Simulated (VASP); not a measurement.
# SiO2 (Ia-3) in VASP: notebook

Runs on SiO2. Level: r2SCAN. Tasks: single point.

All numbers are computed with VASP 6.6.1; they aren't measurements. Logs are shortened: lines on timing, memory, paths and dates and some standing lists are left out, and cuts for length are marked.

### Step 1. The cell of the first run

The structure is cubic, space group Ia-3 (No. 206). Conventional cell: a = 8.531 Å, b = 8.531 Å, c = 8.531 Å, α = 90.00°, β = 90.00°, γ = 90.00°. Within 2.1 Å of Si (site symmetry 3) lie 4 O at 1.59 to 1.63 Å. Within 2.2 Å of O (site symmetry 2) lie 2 Si at 1.63 Å. Within 2.1 Å of O (site symmetry -3) lie 2 Si at 1.59 Å.

### Step 2. Single point, r2SCAN (12.93 Å³/atom)

POSCAR

```
SiO2
1.0
   -4.2653501111      4.2653501111      4.2653501111
    4.2653501111     -4.2653501111      4.2653501111
    4.2653501111      4.2653501111     -4.2653501111
Si O
8 16
Direct
    0.5000000000      0.0000000000      0.7846277231
    0.2846277231      0.2846277231      0.2846277231
    0.5000000000      0.0000000000      0.2153722769
    0.7153722769      0.7153722769      0.7153722769
    0.7846277231      0.5000000000      0.0000000000
    0.0000000000      0.2153722769      0.5000000000
    0.2153722769      0.5000000000      0.0000000000
    0.0000000000      0.7846277231      0.5000000000
    0.6745822228      0.9245822228      0.7500000000
    0.7500000000      0.6745822228      0.9245822228
    0.8254177772      0.5754177772      0.2500000000
    0.7500000000      0.1745822228      0.4245822228
    0.0754177772      0.2500000000      0.3254177772
    0.5000000000      0.0000000000      0.0000000000
    0.2500000000      0.8254177772      0.5754177772
    0.4245822228      0.7500000000      0.1745822228
    0.3254177772      0.0754177772      0.2500000000
    0.1745822228      0.4245822228      0.7500000000
    0.9245822228      0.7500000000      0.6745822228
    0.5000000000      0.5000000000      0.5000000000
    0.2500000000      0.3254177772      0.0754177772
    0.0000000000      0.5000000000      0.0000000000
    0.0000000000      0.0000000000      0.5000000000
    0.5754177772      0.2500000000      0.8254177772
```

INCAR.step1

```
SYSTEM = SiO2
ALGO = Normal ; EDIFF = 1E-4
ENCUT = 520 ; GGA = PE
ISMEAR = 0 ; LASPH = .TRUE.
LCHARG = .FALSE. ; LREAL = Auto
LWAVE = .TRUE. ; NBANDS = 82
NELM = 100 ; PREC = Accurate
SIGMA = 0.02
```

INCAR.step2

```
SYSTEM = SiO2
ALGO = Normal ; EDIFF = 1E-6
ENCUT = 520 ; ISIF = 2
ISMEAR = 0 ; ISTART = 1
LASPH = .TRUE. ; LCHARG = .TRUE.
LELF = .TRUE. ; LMIXTAU = .TRUE.
LREAL = Auto ; LVHAR = .TRUE.
LWAVE = .FALSE. ; METAGGA = R2SCAN
NBANDS = 82 ; NELM = 100
PREC = Accurate ; SIGMA = 0.02
```

KPOINTS

```
k-points
0
G
  4 4 4
  0 0 0
```

Potentials or basis: VASP PAW PBE potentials, release 64 (Si, O).

Launch:

```
$ cat potpaw_PBE.64/Si/POTCAR potpaw_PBE.64/O/POTCAR > POTCAR
$ cp INCAR.step1 INCAR
$ mpirun -np 1 vasp_std > vasp.out
$ cp INCAR.step2 INCAR
$ mpirun -np 1 vasp_std > vasp.out
```

OUTCAR:

```text
SYSTEM = SiO2
   EDIFF = 1E-6
   ENCUT = 520
   ISIF = 2
   ISMEAR = 0
   ISTART = 1
   LASPH = .TRUE.
   LREAL = Auto
   METAGGA = R2SCAN
   NELM = 100
   PREC = Accurate

 ion  position               nearest neighbor table
   1  0.500  0.000  0.785-  14 1.59   9 1.63  15 1.63  24 1.63   4 3.04   5 3.04   8 3.04
   2  0.285  0.285  0.285-  20 1.59  17 1.63  13 1.63  21 1.63   6 3.04   7 3.04   3 3.04
   3  0.500  0.000  0.215-  14 1.59  12 1.63  16 1.63  17 1.63   2 3.04   6 3.04   7 3.04
   4  0.715  0.715  0.715-  20 1.59  10 1.63  19 1.63   9 1.63   5 3.04   8 3.04   1 3.04
   5  0.785  0.500  0.000-  22 1.59  11 1.63  10 1.63  24 1.63   4 3.04   8 3.04   1 3.04
   6  0.000  0.215  0.500-  23 1.59  13 1.63  18 1.63  12 1.63   2 3.04   7 3.04   3 3.04
   7  0.215  0.500  0.000-  22 1.59  18 1.63  21 1.63  16 1.63   2 3.04   3 3.04   6 3.04
   8  0.000  0.785  0.500-  23 1.59  15 1.63  19 1.63  11 1.63   1 3.04   4 3.04   5 3.04
   9  0.675  0.925  0.750-   1 1.63   4 1.63
  10  0.750  0.675  0.925-   4 1.63   5 1.63
  11  0.825  0.575  0.250-   5 1.63   8 1.63
  12  0.750  0.175  0.425-   3 1.63   6 1.63
  13  0.075  0.250  0.325-   2 1.63   6 1.63
  14  0.500  0.000  0.000-   1 1.59   3 1.59
[... 8 lines left out ...]
  23  0.000  0.000  0.500-   6 1.59   8 1.59
  24  0.575  0.250  0.825-   1 1.63   5 1.63

  LATTYP: Found a body centered cubic cell.
 ALAT       =     8.5307002222

  Lattice vectors:

 A1 = (  -4.2653501111,   4.2653501111,   4.2653501111)
 A2 = (   4.2653501111,  -4.2653501111,   4.2653501111)
 A3 = (   4.2653501111,   4.2653501111,  -4.2653501111)

Analysis of symmetry for initial positions (statically):
=====================================================================
 Subroutine PRICEL returns:
 Original cell was already a primitive cell.

 Routine SETGRP: Setting up the symmetry group for a
 body centered cubic supercell.

 Subroutine GETGRP returns: Found 24 space group operations
 (whereof  6 operations were pure point group operations)
 out of a pool of 48 trial point group operations.

The static configuration has the point symmetry S_6 .
 The point group associated with its full space group is T_h .

Analysis of symmetry for dynamics (positions and initial velocities):
=====================================================================
 Subroutine PRICEL returns:
 Original cell was already a primitive cell.

 Routine SETGRP: Setting up the symmetry group for a
 body centered cubic supercell.

 Subroutine GETGRP returns: Found 24 space group operations
 (whereof  6 operations were pure point group operations)
 out of a pool of 48 trial point group operations.

The dynamic configuration has the point symmetry S_6 .
 The point group associated with its full space group is T_h .

 Subroutine INISYM returns: Found 24 space group operations
 (whereof  6 operations are pure point group operations),
 and found     1 'primitive' translations

----------------------------------------------------------------------------------------

                                     Primitive cell

  volume of cell :     310.4017

  direct lattice vectors                    reciprocal lattice vectors
    -4.265350111  4.265350111  4.265350111     0.000000000  0.117223671  0.117223671
     4.265350111 -4.265350111  4.265350111     0.117223671  0.000000000  0.117223671
     4.265350111  4.265350111 -4.265350111     0.117223671  0.117223671  0.000000000

  length of vectors
     7.387803104  7.387803104  7.387803104     0.165779306  0.165779306  0.165779306

  position of ions in fractional coordinates (direct lattice)
     0.500000000  0.000000000  0.784627723
     0.284627723  0.284627723  0.284627723
     0.500000000  0.000000000  0.215372277
     0.715372277  0.715372277  0.715372277
     0.784627723  0.500000000  0.000000000
     0.000000000  0.215372277  0.500000000
[... 16 lines left out ...]
     0.000000000  0.000000000  0.500000000
     0.575417777  0.250000000  0.825417777

  ion indices of the primitive-cell ions
   primitive index   ion index
[... 47 lines left out ...]
  Thomas-Fermi vector in A             =   2.353815
   LORBIT       =      0    0 simple, 1 ext, 2 COOP (PROOUT), +10 PAW based schemes
   METAGGA = R2SCAN    functional components
   LHFCALC =     F    Hartree Fock is set to
   AEXX    =    0.0000 exact exchange contribution
   IVDW    =     0    specifies the selected vdW correction
   LEPSILON=     F    determine dielectric tensor
   LRPA    =     F    only Hartree local field effects (RPA)
 non-spin polarized calculation
 Gauss-broadening in eV      SIGMA  =   0.02
  energy-cutoff  :      520.00
  volume of cell :      310.40
 maximum number of plane-waves:      8440
 NGX is ok and might be reduce to    56

 number of electron     127.9999993 magnetization

 Free energy of the ion-electron system (eV)
  ---------------------------------------------------
  ext. energy  EPLUGINS =         0.00000000
  ---------------------------------------------------
  free energy    TOTEN  =      -237.95625928 eV

  energy without entropy =     -237.95625928  energy(sigma->0) =     -237.95625928

 E-fermi :   0.5051     XC(G=0):  -9.5643

 val. band max:        0.3445696235   @ k =   0.5000   0.5000   0.5000
 cond. band min:       6.7833528247   @ k =   0.0000   0.0000   0.0000
 fundamental gap:      6.4387832011
 Fermi energy:         0.5050632176

 k-point     1 :       0.0000    0.0000    0.0000
  band No.  band energies     occupation
      1     -19.9198      2.00000
      2     -19.3211      2.00000
      3     -18.9801      2.00000
      4     -18.9801      2.00000
      5     -18.9801      2.00000
      6     -18.4559      2.00000
[... 68 lines left out ...]
     75      11.3947      0.00000
     76      11.3974      0.00000

 k-point     2 :       0.2500    0.0000    0.0000
  band No.  band energies     occupation
      1     -19.8301      2.00000
      2     -19.3664      2.00000
      3     -19.1523      2.00000
      4     -19.0881      2.00000
      5     -18.8817      2.00000
      6     -18.5224      2.00000
[... 466 lines left out ...]
 k-point     8 :       0.5000    0.5000    0.5000
  band No.  band energies     occupation
      1     -19.4501      2.00000
      2     -19.4501      2.00000
      3     -19.4501      2.00000
      4     -18.9632      2.00000
      5     -18.9632      2.00000
      6     -18.9632      2.00000
[... 68 lines left out ...]
     75      11.3699      0.00000
     76      11.3699      0.00000
 [bands above 76 left out]

------------------------ aborting loop because EDIFF is reached ----------------------------------------

  FORCE on cell =-STRESS in cart. coord.  units (eV):
  Direction    XX          YY          ZZ          XY          YZ          ZX
  --------------------------------------------------------------------------------------
  -------------------------------------------------------------------------------------
  Total       -2.5092802     -2.5092802     -2.5092802      0.0000000      0.0000000     -0.0000000
  in kB      -12.9519659    -12.9519659    -12.9519659      0.0000000      0.0000000     -0.0000000
  external PRESSURE =     -12.9519659 kB  Pullay stress =       0.0000000 kB

 VOLUME and BASIS-vectors are now :
 -----------------------------------------------------------------------------
  energy-cutoff  :      520.00
  volume of cell :      310.40
      direct lattice vectors                 reciprocal lattice vectors
    -4.265350111  4.265350111  4.265350111     0.000000000  0.117223671  0.117223671
     4.265350111 -4.265350111  4.265350111     0.117223671  0.000000000  0.117223671
     4.265350111  4.265350111 -4.265350111     0.117223671  0.117223671  0.000000000

 POSITION                                       TOTAL-FORCE (eV/Angst)
 -----------------------------------------------------------------------------------
      1.21404      5.47939     -1.21404        -0.007478     -0.007478      0.007478
      1.21404      1.21404      1.21404        -0.007478     -0.007478     -0.007478
     -1.21404      3.05131      1.21404         0.007478      0.007478     -0.007478
      3.05131      3.05131      3.05131         0.007478      0.007478      0.007478
     -1.21404      1.21404      5.47939         0.007478     -0.007478     -0.007478
      3.05131      1.21404     -1.21404         0.007478     -0.007478      0.007478
[... 16 lines left out ...]
      2.13268      2.13268     -2.13268         0.000000      0.000000      0.000000
      2.13268      4.90872      0.00000         0.000000     -0.004983     -0.000000
 -----------------------------------------------------------------------------------
    total drift:                                0.000000      0.000000      0.000000

  FREE ENERGIE OF THE ION-ELECTRON SYSTEM (eV)
  ---------------------------------------------------
  free  energy   TOTEN  =      -237.9562592840 eV

  energy  without entropy=     -237.9562592840  energy(sigma->0) =     -237.95625928
```

Wall time 35 min (1 thread of Intel Xeon 8259CL, shared host); peak memory 0.53 GiB.

What came out:

| Item | Value |
| --- | --- |
| Free energy | -237.9563 eV |
| Pressure | -1.3 GPa |
| Largest force | 0.013 eV/Å |
| Band gap on the k mesh | 6.44 eV (least direct gap 6.52 eV) |

Forces in eV/Å, atoms in the order of the input:
```
Si  -0.007 -0.007  0.007
Si  -0.007 -0.007 -0.007
Si   0.007  0.007 -0.007
Si   0.007  0.007  0.007
Si   0.007 -0.007 -0.007
Si   0.007 -0.007  0.007
Si  -0.007  0.007  0.007
Si  -0.007  0.007 -0.007
O    0.000  0.000  0.005
O    0.005  0.000  0.000
O    0.000  0.000 -0.005
O    0.005  0.000  0.000
O    0.000 -0.005  0.000
O    0.000  0.000  0.000
O   -0.005  0.000  0.000
O    0.000  0.005  0.000
O    0.000  0.000 -0.005
O    0.000  0.000  0.005
O    0.000  0.005  0.000
O    0.000  0.000  0.000
O   -0.005  0.000  0.000
O    0.000  0.000  0.000
O    0.000  0.000  0.000
O    0.000 -0.005  0.000
```

Caveat: the PAW data sets were made with another functional, which shifts forces and pressure a little.

### Step 3. Single point, r2SCAN (13.31 Å³/atom)

This run uses another cell than the first one, of 13.31 Å³/atom.

POSCAR

```
SiO2
1.0
   -4.3063656091      4.3063656091      4.3063656091
    4.3063656091     -4.3063656091      4.3063656091
    4.3063656091      4.3063656091     -4.3063656091
Si O
8 16
Direct
    0.5000000000      0.0000000000      0.7866674317
    0.2866674317      0.2866674317      0.2866674317
    0.5000000000      0.0000000000      0.2133325683
    0.7133325683      0.7133325683      0.7133325683
    0.7866674317      0.5000000000      0.0000000000
    0.0000000000      0.2133325683      0.5000000000
    0.2133325683      0.5000000000      0.0000000000
    0.0000000000      0.7866674317      0.5000000000
    0.6690433400      0.9190433400      0.7500000000
    0.7500000000      0.6690433400      0.9190433400
    0.8309566600      0.5809566600      0.2500000000
    0.7500000000      0.1690433400      0.4190433400
    0.0809566600      0.2500000000      0.3309566600
    0.5000000000      0.0000000000      0.0000000000
    0.2500000000      0.8309566600      0.5809566600
    0.4190433400      0.7500000000      0.1690433400
    0.3309566600      0.0809566600      0.2500000000
    0.1690433400      0.4190433400      0.7500000000
    0.9190433400      0.7500000000      0.6690433400
    0.5000000000      0.5000000000      0.5000000000
    0.2500000000      0.3309566600      0.0809566600
    0.0000000000      0.5000000000      0.0000000000
    0.0000000000      0.0000000000      0.5000000000
    0.5809566600      0.2500000000      0.8309566600
```

INCAR.step1

```
PREC = Accurate
ENCUT = 520
ISMEAR = 0
SIGMA = 0.02
LREAL = Auto
LASPH = T
NELM = 100
NBANDS = 82
GGA = PE
ALGO = Normal
EDIFF = 1E-4
LWAVE = T
LCHARG = F
```

INCAR.step2

```
PREC = Accurate
ENCUT = 520
EDIFF = 1E-6
ISMEAR = 0
SIGMA = 0.02
LREAL = Auto
LASPH = T
NELM = 100
ALGO = Normal
ISIF = 2
LWAVE = F
LCHARG = F
METAGGA = R2SCAN
LMIXTAU = T
NBANDS = 82
ISTART = 1
```

KPOINTS

```
regular mesh
0
Gamma
  4 4 4
```

Potentials or basis: VASP PAW PBE potentials, release 64 (Si, O).

Launch:

```
$ cat potpaw_PBE.64/Si/POTCAR potpaw_PBE.64/O/POTCAR > POTCAR
$ cp INCAR.step1 INCAR
$ mpirun -np 1 vasp_std > vasp.out
$ cp INCAR.step2 INCAR
$ mpirun -np 1 vasp_std > vasp.out
```

Wall time 33 min (1 thread of Intel Xeon 8259CL, shared host); peak memory 0.52 GiB.

It converged, with:

```yaml
Free_energy: -237.8541 eV
Pressure: -2.7 GPa
Largest_force: 0.010 eV/Å
Band_gap_on_the_k_mesh: 6.28 eV (least direct gap 6.36 eV)
```

Forces on the atoms (eV/Å):
```
Si  -0.006 -0.006  0.006
Si  -0.006 -0.006 -0.006
Si   0.006  0.006 -0.006
Si   0.006  0.006  0.006
Si   0.006 -0.006 -0.006
Si   0.006 -0.006  0.006
Si  -0.006  0.006  0.006
Si  -0.006  0.006 -0.006
O    0.000  0.000  0.008
O    0.008  0.000  0.000
O    0.000  0.000 -0.008
O    0.008  0.000  0.000
O    0.000 -0.008  0.000
O    0.000  0.000  0.000
O   -0.008  0.000  0.000
O    0.000  0.008  0.000
O    0.000  0.000 -0.008
O    0.000  0.000  0.008
O    0.000  0.008  0.000
O    0.000  0.000  0.000
O   -0.008  0.000  0.000
O    0.000  0.000  0.000
O    0.000  0.000  0.000
O    0.000 -0.008  0.000
```

Levels at points of the mesh, in eV from the valence-band top:
```csv
k point,band 62,band 63,band 64,band 65,band 66,band 67
"(0.00, 0.00, 0.00)",-0.08,-0.08,-0.08,6.28,8.80,8.80
"(0.50, 0.00, 0.00)",-0.24,-0.09,-0.09,7.84,7.84,9.24
"(0.50, 0.50, 0.50)",0.00,0.00,0.00,8.72,8.72,8.72
```

Caveat: the PAW data sets were made with another functional, which shifts forces and pressure a little. A k mesh can miss the band edges.

### Step 4. Single point, r2SCAN (13.81 Å³/atom)

This run uses another cell than the first one, of 13.81 Å³/atom.

POSCAR

```
SiO2
1.0
   -4.3598663045      4.3598663045      4.3598663045
    4.3598663045     -4.3598663045      4.3598663045
    4.3598663045      4.3598663045     -4.3598663045
Si O
8 16
Direct
    0.5000000000      0.0000000000      0.7892437942
    0.2892437942      0.2892437942      0.2892437942
    0.5000000000      0.0000000000      0.2107562058
    0.7107562058      0.7107562058      0.7107562058
    0.7892437942      0.5000000000      0.0000000000
    0.0000000000      0.2107562058      0.5000000000
    0.2107562058      0.5000000000      0.0000000000
    0.0000000000      0.7892437942      0.5000000000
    0.6618881724      0.9118881724      0.7500000000
    0.7500000000      0.6618881724      0.9118881724
    0.8381118276      0.5881118276      0.2500000000
    0.7500000000      0.1618881724      0.4118881724
    0.0881118276      0.2500000000      0.3381118276
    0.5000000000      0.0000000000      0.0000000000
    0.2500000000      0.8381118276      0.5881118276
    0.4118881724      0.7500000000      0.1618881724
    0.3381118276      0.0881118276      0.2500000000
    0.1618881724      0.4118881724      0.7500000000
    0.9118881724      0.7500000000      0.6618881724
    0.5000000000      0.5000000000      0.5000000000
    0.2500000000      0.3381118276      0.0881118276
    0.0000000000      0.5000000000      0.0000000000
    0.0000000000      0.0000000000      0.5000000000
    0.5881118276      0.2500000000      0.8381118276
```

INCAR.step1

```
PREC     = Accurate       # precision mode
ENCUT    = 520            # plane-wave cutoff, eV
ISMEAR   = 0              # smearing method
SIGMA    = 0.02           # smearing width, eV
LREAL    = Auto         
LASPH    = True           # aspherical terms in the spheres
NELM     = 60             # most SCF steps
NBANDS   = 82             # bands
GGA      = PE             # functional
ALGO     = Normal         # electronic algorithm
EDIFF    = 1E-4           # SCF threshold, eV
LWAVE    = True           # write WAVECAR
LCHARG   = False          # write CHGCAR
```

INCAR.step2

```
PREC     = Accurate       # precision mode
ENCUT    = 520            # plane-wave cutoff, eV
EDIFF    = 1E-6           # SCF threshold, eV
ISMEAR   = 0              # smearing method
SIGMA    = 0.02           # smearing width, eV
LREAL    = Auto         
LASPH    = True           # aspherical terms in the spheres
NELM     = 60             # most SCF steps
ALGO     = Normal         # electronic algorithm
ISIF     = 2              # what is computed and relaxed
LWAVE    = False          # write WAVECAR
LCHARG   = False          # write CHGCAR
METAGGA  = R2SCAN         # meta-GGA
LMIXTAU  = True         
NBANDS   = 82             # bands
ISTART   = 1
```

KPOINTS

```
Automatic mesh
0
Gamma
  4 4 4
```

Launch:

```
$ cat potpaw_PBE.64/Si/POTCAR potpaw_PBE.64/O/POTCAR > POTCAR
$ cp INCAR.step1 INCAR
$ mpirun -np 1 vasp_std > vasp.out
$ cp INCAR.step2 INCAR
$ mpirun -np 1 vasp_std > vasp.out
```

Run time: 32 min. Hardware: 1 thread of Intel Xeon 8259CL, shared host; peak memory 0.53 GiB.

The run converged. Its results:

* Free energy: -237.5828 eV
* Pressure: -4.7 GPa
* Largest force: 0.017 eV/Å
* Band gap on the k mesh: 6.06 eV (least direct gap 6.14 eV)

Forces on the atoms (eV/Å):
```
Si  -0.010 -0.010  0.010
Si  -0.010 -0.010 -0.010
Si   0.010  0.010 -0.010
Si   0.010  0.010  0.010
Si   0.010 -0.010 -0.010
Si   0.010 -0.010  0.010
Si  -0.010  0.010  0.010
Si  -0.010  0.010 -0.010
O    0.000  0.000  0.006
O    0.006  0.000  0.000
O    0.000  0.000 -0.006
O    0.006  0.000  0.000
O    0.000 -0.006  0.000
O    0.000  0.000  0.000
O   -0.006  0.000  0.000
O    0.000  0.006  0.000
O    0.000  0.000 -0.006
O    0.000  0.000  0.006
O    0.000  0.006  0.000
O    0.000  0.000  0.000
O   -0.006  0.000  0.000
O    0.000  0.000  0.000
O    0.000  0.000  0.000
O    0.000 -0.006  0.000
```

Levels at points of the mesh, in eV from the valence-band top:
| k point | band 62 | band 63 | band 64 | band 65 | band 66 | band 67 |
| --- | --- | --- | --- | --- | --- | --- |
| (0.00, 0.00, 0.00) | -0.08 | -0.08 | -0.08 | 6.06 | 8.37 | 8.75 |
| (0.50, 0.00, 0.00) | -0.27 | -0.10 | -0.10 | 7.56 | 7.56 | 8.93 |
| (0.50, 0.50, 0.50) | 0.00 | 0.00 | 0.00 | 8.43 | 8.43 | 8.43 |

Caveat: the cell stands under tension; the PAW data sets were made with another functional, which shifts forces and pressure a little. A k mesh can miss the band edges.

### Step 5. Summary

| cell | gap on the mesh (eV) | pressure (GPa) | largest force (eV/Å) |
| --- | --- | --- | --- |
| a = 7.388 Å, angles 109.5°, 24 atoms, atomic positions A | 6.44 | -1.3 | 0.01 |
| a = 7.459 Å, angles 109.5°, 24 atoms, atomic positions B | 6.28 | -2.7 | 0.01 |
| a = 7.552 Å, angles 109.5°, 24 atoms, atomic positions C | 6.06 | -4.7 | 0.02 |

Alike in all rows: task single point; level r2SCAN; potentials or basis VASP PAW PBE potentials, release 64 (Si, O); no spin polarisation; k mesh 4 × 4 × 4; cutoff (eV) 520; smearing gaussian 0.02 eV.

Caveats: the PAW data sets were made with another functional, which shifts forces and pressure a little; the cell stands under tension (at least some runs).

Absolute energies hang on the potentials; compare differences alone.
